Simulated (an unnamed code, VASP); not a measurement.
## Hf in VASP and in the unnamed code

```
Hf
1.0
     3.19943    0.00000    0.00000
    -1.59972    2.77079    0.00000
     0.00000    0.00000    5.07611
Hf
2
Direct
  0.33333 0.66667 0.25000
  0.66667 0.33333 0.75000
```

Alike in both runs: task single point; functional LDA; k mesh 19 × 19 × 11; occupations fermi-dirac, width 0.1 eV; no spin polarisation.

```csv
,VASP,unnamed code
version,VASP 6.6.1,unnamed code
potentials or method,"VASP PAW LDA potentials, release 64 (Hf_pv)","plane waves (420 eV) with PAW, scalar-relativistic"
plane-wave cutoff (eV),520,420
valence electrons in the cell,20,52
```

VASP gave:

```
pressure (GPa)                                                : -8.1
traceless stress, the component that is largest in VASP (GPa) : -0.27
```

Problem. What did the unnamed code give for the same quantities?

Solution. Pressure (GPa): -8.1; traceless stress, the component that is largest in VASP (GPa): -0.25.

The unnamed code warns that its potentials were made for another functional, while VASP's fit it. LDA's correlation is that of Perdew and Zunger in VASP and of Perdew and Wang (1992) in the unnamed code. VASP's potentials hold 20 valence electrons a cell and the unnamed code's 52, so a difference there can come from the potentials and not from the codes.

Spin-orbit coupling is off throughout.
